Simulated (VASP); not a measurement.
PtS2: single point with r2SCAN

System: PtS2, a slab with vacuum.

```
Pt S
1.0
     3.50262    0.00000    0.00000
    -1.75131    3.03336    0.00000
     0.00000    0.00000   29.68496
Pt S
1 2
Cartesian
  0.0000 0.0000 9.0000
  0.0000 2.0222 10.2589
  1.7513 1.0111 7.7411
```

This cell differs from its parent crystal: strain -1.0%.

| Item | Value |
| --- | --- |
| Program | VASP 6.6.1 |
| Task | single point |
| Functional | r2SCAN |
| Potentials or basis | VASP PAW PBE potentials, release 64 (Pt, S) |
| Cutoff | 520 eV |
| k mesh | 12 × 12 × 1 |
| Occupations | gaussian, width 0.01 eV |
| Spin | non-collinear spin, zero start, spin-orbit coupling |
| Starting moments | [[0.0, 0.0, 0.0], [0.0, 0.0, 0.0], [0.0, 0.0, 0.0]] μB |
| Dipole correction | yes |
| Further INCAR settings | ALGO = Normal; EDIFF = 1e-06; NBANDS = 35 |

```
Largest force                                         : 0.030 eV/Å
Net moment                                            : 0.00 μB per cell
Valence electrons inside the program's atomic spheres : Pt 9.45; S 3.66
```

Forces on the atoms (eV/Å):
```
Pt   0.000  0.000  0.000
S    0.000  0.000  0.030
S    0.000  0.000 -0.030
```

Moments on the atoms (μB; x, y, z):
```
Pt  0.00 0.00 0.00
S   0.00 0.00 0.00
S   0.00 0.00 0.00
```

Run time: 2.6 h on 1 thread of Oxide Virtual Turin-like Processor, on a shared host, peak memory 1.6 GiB.

Caveat: the cell differs from its parent crystal (strain -1.0%); the PAW data sets were made with another functional, which shifts forces and pressure a little.
